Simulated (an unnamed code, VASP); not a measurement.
One calculation of Tl2Zn, two programs

```
Zn Tl
1.0
     5.53736    0.00000    0.00000
    -2.76868    4.79550    0.00000
     0.00000    0.00000    3.25438
Zn Tl
1 2
Direct
  0.00000 0.00000 0.50000
  0.33333 0.66667 0.50000
  0.66667 0.33333 0.50000
```

Alike in both runs: functional PBE; k mesh 5 × 5 × 5; occupations gaussian, width 0.2 eV; no spin polarisation.

The unnamed code relaxed the structure, and its values are those at the end. VASP's run is a single point on that final structure, the one shown.

```csv
,VASP,unnamed code
version,VASP 6.6.1,unnamed code
potentials or method,"VASP PAW PBE potentials, release 64 (Zn, Tl_d)","scalar-relativistic, plane waves, PAW"
plane-wave cutoff (eV),500,420
valence electrons in the cell,38,38
```

|  | VASP | unnamed code | unnamed code less VASP |
| --- | --- | --- | --- |
| gap on the k mesh at the Fermi level (eV) | none | none | - |
| pressure (GPa) | 0.2 | 0.2 | +0.02 |

A gap of «none» marks a metal or a gap that the smearing closes.

The k mesh is coarse, so the values compare programs but aren't converged. Spin-orbit coupling is off throughout.

How long it took:

- unnamed code: 7.2 s of wall time on 1 thread of an Intel Xeon 6975P-C (Granite Rapids), started by `dft run input.yaml --threads 1 --pin off --max-ram 2560MiB --backend cpu --events-out ev --progress --plain --runs-dir out`.

Each time is that of a single run on a shared host, so it is rough. The unnamed code's time covers its whole relaxation, of 6 steps. The unnamed code was a development build.
